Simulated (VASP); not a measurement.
# Si2Sb5Se (I4/m) in VASP: single point with PBE

Aim: the single point of Si2Sb5Se with PBE.

All numbers are computed with VASP 6.6.1; they aren't measurements. Logs are shortened: lines on timing, memory, paths and dates and some standing lists are left out, and cuts for length are marked.

## (1) The cell of the first run

It takes space group I4/m (No. 87, tetragonal). Conventional cell: a = 8.522 Å, b = 8.522 Å, c = 6.107 Å, α = 90.00°, β = 90.00°, γ = 90.00°. Within 3.5 Å of Si (site symmetry -4) lie 4 Sb at 2.65 Å and 2 Si at 3.05 Å. Sb (site symmetry m) has 2 Si at 2.65 Å and 1 Se at 3.12 Å and 3 Sb at 3.14 to 3.50 Å within 3.5 Å. Within 4.0 Å of Sb (site symmetry 4/m) lie 2 Se at 3.05 Å and 4 Sb at 3.14 Å. Se (site symmetry 4/m) has 6 Sb at 3.05 to 3.12 Å within 4.0 Å.

The cell was generated, and may not be a known phase.

## (2) Single point, PBE

The input, INCAR:

```
PREC     = Accurate       # precision mode
ENCUT    = 500            # plane-wave cutoff, eV
EDIFF    = 1E-6           # SCF threshold, eV
ISMEAR   = 0              # smearing method
SIGMA    = 0.2            # smearing width, eV
LREAL    = F              # projectors in reciprocal space
LASPH    = T              # aspherical terms in the spheres
NELM     = 120            # most SCF steps
ALGO     = Normal         # electronic algorithm
ISIF     = 2              # what is computed and relaxed
LWAVE    = F              # write WAVECAR
LCHARG   = F              # write CHGCAR
GGA      = PE             # functional
NBANDS   = 30             # bands
GGA_COMPAT= F
```

The input, KPOINTS:

```
regular mesh
0
Gamma
  3 3 3
```

The input, POSCAR:

```
Si2Sb5Se
1.0
   -4.2610875163      4.2610875163      3.0536450249
    4.2610875163     -4.2610875163      3.0536450249
    4.2610875163      4.2610875163     -3.0536450249
Si Sb Se
2 5 1
Direct
    0.2500000000      0.7500000000      0.5000000000
    0.7500000000      0.2500000000      0.5000000000
    0.1783013278      0.6802892140      0.8585905418
    0.6802892140      0.8216986722      0.5019878861
    0.3197107860      0.1783013278      0.4980121139
    0.8216986722      0.3197107860      0.1414094582
    0.5000000000      0.5000000000      0.0000000000
    0.0000000000      0.0000000000      0.0000000000
```

Potentials or basis: VASP PAW PBE potentials, release 64 (Si, Sb, Se).

On the command line:

```
$ cat potpaw_PBE.64/Si/POTCAR potpaw_PBE.64/Sb/POTCAR potpaw_PBE.64/Se/POTCAR > POTCAR
$ mpirun -np 1 vasp_std > vasp.out
```

OUTCAR:

```text
PREC = Accurate
   ENCUT = 500
   EDIFF = 1E-6
   ISMEAR = 0
   LREAL = F
   LASPH = T
   NELM = 120
   ISIF = 2
   GGA = PE

 ion  position               nearest neighbor table
   1  0.250  0.750  0.500-   5 2.65   3 2.65   6 2.65   4 2.65   2 3.05   2 3.05
   2  0.750  0.250  0.500-   4 2.65   3 2.65   6 2.65   5 2.65   1 3.05   1 3.05
   3  0.178  0.680  0.859-   1 2.65   2 2.65   8 3.12   7 3.14   6 3.50   6 3.50
   4  0.680  0.822  0.502-   2 2.65   1 2.65   8 3.12   7 3.14   5 3.50   5 3.50
   5  0.320  0.178  0.498-   1 2.65   2 2.65   8 3.12   7 3.14   4 3.50   4 3.50
   6  0.822  0.320  0.141-   1 2.65   2 2.65   8 3.12   7 3.14   3 3.50   3 3.50
   7  0.500  0.500  0.000-   8 3.05   8 3.05   5 3.14   4 3.14   6 3.14   3 3.14
   8  0.000  0.000  0.000-   7 3.05   7 3.05   3 3.12   6 3.12   5 3.12   4 3.12

  LATTYP: Found a body centered tetragonal cell.
 ALAT       =     8.5221750326
 C/A-ratio  =     0.7166351344

  Lattice vectors:

 A1 = (  -4.2610875163,   4.2610875163,   3.0536450249)
 A2 = (   4.2610875163,  -4.2610875163,   3.0536450249)
 A3 = (   4.2610875163,   4.2610875163,  -3.0536450249)

Analysis of symmetry for initial positions (statically):
=====================================================================
 Subroutine PRICEL returns:
 Original cell was already a primitive cell.

 Routine SETGRP: Setting up the symmetry group for a
 body centered tetragonal supercell.

 Subroutine GETGRP returns: Found  8 space group operations
 (whereof  8 operations were pure point group operations)
 out of a pool of 16 trial point group operations.

The static configuration has the point symmetry C_4h.

Analysis of symmetry for dynamics (positions and initial velocities):
=====================================================================
 Subroutine PRICEL returns:
 Original cell was already a primitive cell.

 Routine SETGRP: Setting up the symmetry group for a
 body centered tetragonal supercell.

 Subroutine GETGRP returns: Found  8 space group operations
 (whereof  8 operations were pure point group operations)
 out of a pool of 16 trial point group operations.

The dynamic configuration has the point symmetry C_4h.

 Subroutine INISYM returns: Found  8 space group operations
 (whereof  8 operations are pure point group operations),
 and found     1 'primitive' translations

----------------------------------------------------------------------------------------

                                     Primitive cell

  volume of cell :     221.7785

  direct lattice vectors                    reciprocal lattice vectors
    -4.261087516  4.261087516  3.053645025     0.000000000  0.117340937  0.163738744
     4.261087516 -4.261087516  3.053645025     0.117340937  0.000000000  0.163738744
     4.261087516  4.261087516 -3.053645025     0.117340937  0.117340937  0.000000000

  length of vectors
     6.755625921  6.755625921  6.755625921     0.201442974  0.201442974  0.165945144

  position of ions in fractional coordinates (direct lattice)
     0.250000000  0.750000000  0.500000000
     0.750000000  0.250000000  0.500000000
     0.178301328  0.680289214  0.858590542
     0.680289214  0.821698672  0.501987886
     0.319710786  0.178301328  0.498012114
     0.821698672  0.319710786  0.141409458
     0.500000000  0.500000000  0.000000000
     0.000000000  0.000000000  0.000000000

  ion indices of the primitive-cell ions
   primitive index   ion index
                 1           1
                 2           2
                 3           3
                 4           4
                 5           5
                 6           6
                 7           7
                 8           8

----------------------------------------------------------------------------------------

 KPOINTS: regular mesh

Automatic generation of k-mesh.
 Grid dimensions read from file:
 generate k-points for:    3    3    3

 Generating k-lattice:

  Cartesian coordinates                     Fractional coordinates (reciprocal lattice)
     0.000000000  0.039113646  0.054579581     0.333333333 -0.000000000  0.000000000
     0.039113646  0.000000000  0.054579581    -0.000000000  0.333333333  0.000000000
     0.039113646  0.039113646  0.000000000     0.000000000  0.000000000  0.333333333

  Length of vectors
     0.067147658  0.067147658  0.055315048

  Shift w.r.t. Gamma in fractional coordinates (k-lattice)
     0.000000000  0.000000000  0.000000000

 Subroutine IBZKPT returns following result:
 ===========================================

 Found      6 irreducible k-points:

 Following reciprocal coordinates:
            Coordinates               Weight
  0.000000  0.000000  0.000000      1.000000
  0.333333 -0.000000  0.000000      8.000000
  0.333333  0.333333  0.000000      8.000000
 -0.333333  0.333333  0.000000      4.000000
 -0.333333  0.333333  0.333333      4.000000
 -0.333333 -0.333333  0.333333      2.000000
   k-points           NKPTS =      6   k-points in BZ     NKDIM =      6   number of bands    NBANDS=     30
   number of dos      NEDOS =    301   number of ions     NIONS =      8
   total plane-waves  NPLWV = 125000
   dimension x,y,z NGX =    50 NGY =   50 NGZ =   50
   dimension x,y,z NGXF=   100 NGYF=  100 NGZF=  100
   ions per type =               2   5   1
   NGX,Y,Z   is equivalent  to a cutoff of  12.30, 12.30, 12.30 a.u.
   NGXF,Y,Z  is equivalent  to a cutoff of  24.61, 24.61, 24.61 a.u.
 SYSTEM =  unknown system
   PREC   = accura    normal or accurate (medium, high low for compatibility)
   ISTART =      0    job   : 0-new  1-cont  2-samecut
   ICHARG =      2    charge: 1-file 2-atom 10-const
   ISPIN  =      1    spin polarized calculation?
   LNONCOLLINEAR =      F non collinear calculations
   LSORBIT =      F    spin-orbit coupling
   LASPH  =      T    aspherical Exc in radial PAW
   ENCUT  =  500.0 eV  36.75 Ry    6.06 a.u.  12.32 12.32 12.32*2*pi/ulx,y,z
   NELM   =    120;   NELMIN=  2; NELMDL= -5     # of ELM steps
   EDIFF  = 0.1E-05   stopping-criterion for ELM
   LREAL  =      F    real-space projection
   EDIFFG = 0.1E-04   stopping-criterion for IOM
   NSW    =      0    number of steps for IOM
   IBRION =     -1    ionic relax: 0-MD 1-quasi-New 2-CG
   NFREE  =      0    steps in history (QN), initial steepest desc. (CG)
   ISIF   =      2    stress and relaxation
   ISYM   =      2    0-nonsym 1-usesym 2-fastsym
   POTIM  = 0.5000    time-step for ionic-motion
   TEBEG  =    0.0;   TEEND  =   0.0 temperature during run
   PSTRESS=    0.0 pullay stress
   NELECT =      39.0000    total number of electrons
   NUPDOWN=      -1.0000    fix difference up-down
   EMIN   =  10.00;   EMAX   =-10.00  energy-range for DOS
   EFERMI =   0.00;   METHOD = LEGACY
   ISMEAR =     0;   SIGMA  =   0.20  broadening in eV -4-tet -1-fermi 0-gaus
   EFERMI_NEDOS =   21; number of points for ismear=-14 and -15
   IALGO  =     38    algorithm
   IMIX   =      4    mixing-type and parameters
     AMIX     =   0.40;   BMIX     =  1.00
     AMIX_MAG =   1.60;   BMIX_MAG =  1.00
  volume/ion in A,a.u.               =      27.72       187.08
  Fermi-wavevector in a.u.,A,eV,Ry     =   0.917184  1.733227 11.445585  0.841227
  Thomas-Fermi vector in A             =   2.042124
   LORBIT       =      0    0 simple, 1 ext, 2 COOP (PROOUT), +10 PAW based schemes
   GGA     = PE    functional components
   LHFCALC =     F    Hartree Fock is set to
   AEXX    =    0.0000 exact exchange contribution
   IVDW    =     0    specifies the selected vdW correction
   LEPSILON=     F    determine dielectric tensor
   LRPA    =     F    only Hartree local field effects (RPA)
 non-spin polarized calculation
 Gauss-broadening in eV      SIGMA  =   0.20
  energy-cutoff  :      500.00
  volume of cell :      221.78
 maximum number of plane-waves:      5645
 NGX is ok and might be reduce to    50
   NGX = 25   NGY = 25   NGZ = 25

 number of electron      39.0000000 magnetization

 Free energy of the ion-electron system (eV)
  ---------------------------------------------------
  ext. energy  EPLUGINS =         0.00000000
  ---------------------------------------------------
  free energy    TOTEN  =       -33.40680490 eV

  energy without entropy =      -33.33587227  energy(sigma->0) =      -33.37133858

 E-fermi :   6.3179     XC(G=0):  -9.4206

 val. band max:        6.2162176507   @ k =  -0.3333   0.3333   0.0000
 cond. band min:       6.3482562254   @ k =  -0.3333   0.3333   0.3333
 fundamental gap:      0.1320385747
 Fermi energy:         6.3179194878

 k-point     1 :       0.0000    0.0000    0.0000
  band No.  band energies     occupation
      1      -7.3011      2.00000
      2      -5.3600      2.00000
      3      -3.2944      2.00000
      4      -2.8086      2.00000
      5      -2.6478      2.00000
      6      -2.6478      2.00000
[... 22 lines left out ...]
     29       9.9222      0.00000
     30      11.3496      0.00000

 k-point     2 :       0.3333   -0.0000    0.0000
  band No.  band energies     occupation
      1      -7.1150      2.00000
      2      -5.1084      2.00000
      3      -3.9521      2.00000
      4      -3.5630      2.00000
      5      -2.9956      2.00000
      6      -2.5289      2.00000
[... 22 lines left out ...]
     29      10.0574      0.00000
     30      10.3900      0.00000

 k-point     3 :       0.3333    0.3333    0.0000
  band No.  band energies     occupation
      1      -7.0598      2.00000
      2      -4.9394      2.00000
      3      -4.3589      2.00000
      4      -3.7533      2.00000
      5      -3.0636      2.00000
      6      -2.2420      2.00000
[... 22 lines left out ...]
     29       9.8938      0.00000
     30      10.3358      0.00000

 k-point     4 :      -0.3333    0.3333    0.0000
  band No.  band energies     occupation
      1      -7.1935      2.00000
      2      -5.3832      2.00000
      3      -3.8300      2.00000
      4      -3.1471      2.00000
      5      -2.7452      2.00000
      6      -1.8996      2.00000
[... 22 lines left out ...]
     29      10.0632      0.00000
     30      10.1375      0.00000

 k-point     5 :      -0.3333    0.3333    0.3333
  band No.  band energies     occupation
      1      -7.1252      2.00000
      2      -5.2041      2.00000
      3      -3.8075      2.00000
      4      -3.7381      2.00000
      5      -3.1720      2.00000
      6      -1.8151      2.00000
[... 22 lines left out ...]
     29      10.0569      0.00000
     30      10.4629      0.00000

 k-point     6 :      -0.3333   -0.3333    0.3333
  band No.  band energies     occupation
      1      -7.0383      2.00000
      2      -4.6321      2.00000
      3      -4.4887      2.00000
      4      -3.5863      2.00000
      5      -3.5863      2.00000
      6      -2.7019      2.00000
[... 22 lines left out ...]
     29       9.5421      0.00000
     30       9.5421      0.00000

------------------------ aborting loop because EDIFF is reached ----------------------------------------

  FORCE on cell =-STRESS in cart. coord.  units (eV):
  Direction    XX          YY          ZZ          XY          YZ          ZX
  --------------------------------------------------------------------------------------
  -------------------------------------------------------------------------------------
  Total       -0.0643993     -0.0643993      0.0926159      0.0000001      0.0000000      0.0000000
  in kB       -0.4652346     -0.4652346      0.6690778      0.0000004      0.0000000      0.0000000
  external PRESSURE =      -0.0871305 kB  Pullay stress =       0.0000000 kB

 VOLUME and BASIS-vectors are now :
 -----------------------------------------------------------------------------
  energy-cutoff  :      500.00
  volume of cell :      221.78
      direct lattice vectors                 reciprocal lattice vectors
    -4.261087516  4.261087516  3.053645025     0.000000000  0.117340937  0.163738744
     4.261087516 -4.261087516  3.053645025     0.117340937  0.000000000  0.163738744
     4.261087516  4.261087516 -3.053645025     0.117340937  0.117340937  0.000000000

 POSITION                                       TOTAL-FORCE (eV/Angst)
 -----------------------------------------------------------------------------------
      4.26109      0.00000      1.52682         0.000000      0.000000      0.000000
      0.00000      4.26109      1.52682         0.000000      0.000000      0.000000
      5.79754      1.51952      0.00000         0.027298      0.008838     -0.000000
      2.74157      1.53646      3.05365        -0.008838      0.027298     -0.000000
      1.51952      2.72463     -0.00000         0.008838     -0.027298      0.000000
     -1.53646      2.74157      3.05365        -0.027298     -0.008838      0.000000
      0.00000      0.00000      3.05365         0.000000      0.000000      0.000000
      0.00000      0.00000      0.00000         0.000000      0.000000      0.000000
 -----------------------------------------------------------------------------------
    total drift:                                0.000000     -0.000000     -0.000000

  FREE ENERGIE OF THE ION-ELECTRON SYSTEM (eV)
  ---------------------------------------------------
  free  energy   TOTEN  =       -33.4068048967 eV

  energy  without entropy=      -33.3358722700  energy(sigma->0) =      -33.37133858
```

Run time: 81 s. Hardware: 1 thread of AMD EPYC (Zen 3), shared host; peak memory 0.32 GiB.

What came out:

- Free energy: -33.4068 eV
- Pressure: 0.0 GPa
- Largest force: 0.029 eV/Å
- Band gap on the k mesh: zero (an odd number of electrons rules out a gap without spin polarisation)

Forces on the atoms (eV/Å):
```
Si   0.000  0.000  0.000
Si   0.000  0.000  0.000
Sb   0.027  0.009  0.000
Sb  -0.009  0.027  0.000
Sb   0.009 -0.027  0.000
Sb  -0.027 -0.009  0.000
Sb   0.000  0.000  0.000
Se   0.000  0.000  0.000
```

Stress tensor (GPa, compression positive):
```
-0.05  0.00  0.00
 0.00 -0.05  0.00
 0.00  0.00  0.07
```

Caveat: the k points lie up to 0.42 Å⁻¹ apart, too coarse for converged energies and pressures of a metal; spin-orbit coupling is left out, which moves the levels of the heavy elements; an odd number of electrons without spin polarisation forces a metal; a magnetic or distorted state may lie lower.

The gap in the log of VASP goes by the Fermi energy; the results here count the filled bands.